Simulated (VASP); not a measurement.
Here is a VASP 6.6.1 calculation.

INCAR

```
  ALGO = Normal
  EDIFF = 1E-7
  ENCUT = 520
  GGA = PE
  ISIF = 2
  ISMEAR = 0
  ISPIN = 2
  LASPH = True
  LCHARG = False
  LORBIT = 11
  LREAL = False
  LWAVE = False
  MAGMOM = 0 0 0 0 0 0 1 1 1 1 1 1
  NBANDS = 41
  NELM = 150
  PREC = Accurate
  SIGMA = 0.1
```

File KPOINTS:

```
k-points
0
Gamma
  4 4 4
```

Contents of POSCAR:

```
Li2SiN3
1.0
    2.9024723061     -4.3736614563      0.0000000000
    2.9024723061      4.3736614563      0.0000000000
   -2.4114700146      0.0000000000      4.9616507757
Li Si N
4 2 6
Direct
    0.8170656718      0.2016894725      0.5146163503
    0.2016894725      0.8170656718      0.0146163503
    0.4856346198      0.4469795910      0.9324666330
    0.4469795910      0.4856346198      0.4324666330
    0.8928827386      0.0869245683      0.9915373594
    0.0869245683      0.8928827386      0.4915373594
    0.4423333727      0.8976977366      0.5945878430
    0.8976977366      0.4423333727      0.0945878430
    0.0790915700      0.0820376453      0.7822646638
    0.0820376453      0.0790915700      0.2822646638
    0.5090804706      0.8085825427      0.8095271506
    0.8085825427      0.5090804706      0.3095271506
```

Potentials or basis: VASP PAW PBE potentials, release 64 (Li_sv, Si, N).

Launch:

```console
$ cat potpaw_PBE.64/Li_sv/POTCAR potpaw_PBE.64/Si/POTCAR potpaw_PBE.64/N/POTCAR > POTCAR
$ mpirun -np 1 vasp_std > vasp.out
```

(1) Estimate the net moment.

(2) What does it give for the largest force?

## Answers

(1) 1.91 μB per cell.

(2) 0.584 eV/Å.

Caveat: a moment this small can come from the mesh or the smearing.

The PBE single point behind this (12 atoms in its input) took 3.5 min of wall time on one MPI rank of AMD EPYC 9R45 (Zen 5). The host was shared with other jobs.
